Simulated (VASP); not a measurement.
Mg3Zn2O5: single point with PBE

Crystal: Mg3Zn2O5.

```
Mg Zn O
1.0
     0.00000   -3.03073    0.00000
     3.03073    0.00000    0.00000
    -1.51536    1.51536   10.72062
Mg Zn O
3 2 5
Direct
  0.59956 0.59956 0.19912
  0.00000 0.00000 0.00000
  0.40044 0.40044 0.80088
  0.80031 0.80031 0.60062
  0.19969 0.19969 0.39938
  0.50000 0.50000 0.00000
  0.90157 0.90157 0.80314
  0.30115 0.30115 0.60231
  0.69885 0.69885 0.39769
  0.09843 0.09843 0.19686
```

```
Program                : VASP 6.6.1
Task                   : single point
Functional             : PBE
Potentials or basis    : VASP PAW PBE potentials, release 64 (Mg, Zn, O)
Cutoff                 : 520 eV
k mesh                 : 4 × 4 × 4
Occupations            : gaussian, width 0.1 eV
Spin                   : no spin polarisation
Dipole correction      : no
Further INCAR settings : ALGO = Normal; EDIFF = 1e-06; NBANDS = 41
```

```yaml
Pressure: 0.0 GPa
Largest_force: 0.038 eV/Å
Band_gap_on_the_k_mesh: 2.02 eV (least direct gap 2.88 eV)
```

Forces in eV/Å, atoms in the order of the input:
```
Mg   0.000  0.000  0.003
Mg   0.000  0.000  0.000
Mg   0.000  0.000 -0.003
Zn   0.000  0.000 -0.001
Zn   0.000  0.000  0.001
O    0.000  0.000  0.000
O    0.000  0.000  0.038
O    0.000  0.000  0.038
O    0.000  0.000 -0.038
O    0.000  0.000 -0.038
```

Stress tensor (GPa, compression positive):
```
 0.12  0.00  0.00
 0.00  0.12  0.00
 0.00  0.00 -0.30
```

Levels at points of the mesh, in eV from the valence-band top:
```csv
k point,band 27,band 28,band 29,band 30,band 31,band 32,band 33,band 34
"(0.00, 0.00, 0.00)",-1.30,-0.96,-0.85,-0.85,2.02,4.30,5.34,6.76
"(0.50, 0.00, 0.00)",-0.81,-0.61,0.00,0.00,5.98,6.13,6.95,7.43
"(0.50, 0.50, 0.00)",-2.19,-2.19,-2.18,-2.05,5.16,5.26,9.01,9.05
"(0.00, 0.00, 0.50)",-1.23,-1.23,-0.86,-0.86,2.55,3.68,5.43,7.14
```

Wall time 26 s on 1 thread of Intel(R) Xeon(R) 6975P-C (Granite Rapids), on a shared host, peak memory 0.22 GiB.

Caveat: the k points lie up to 0.52 Å⁻¹ apart. A k mesh can miss the band edges.
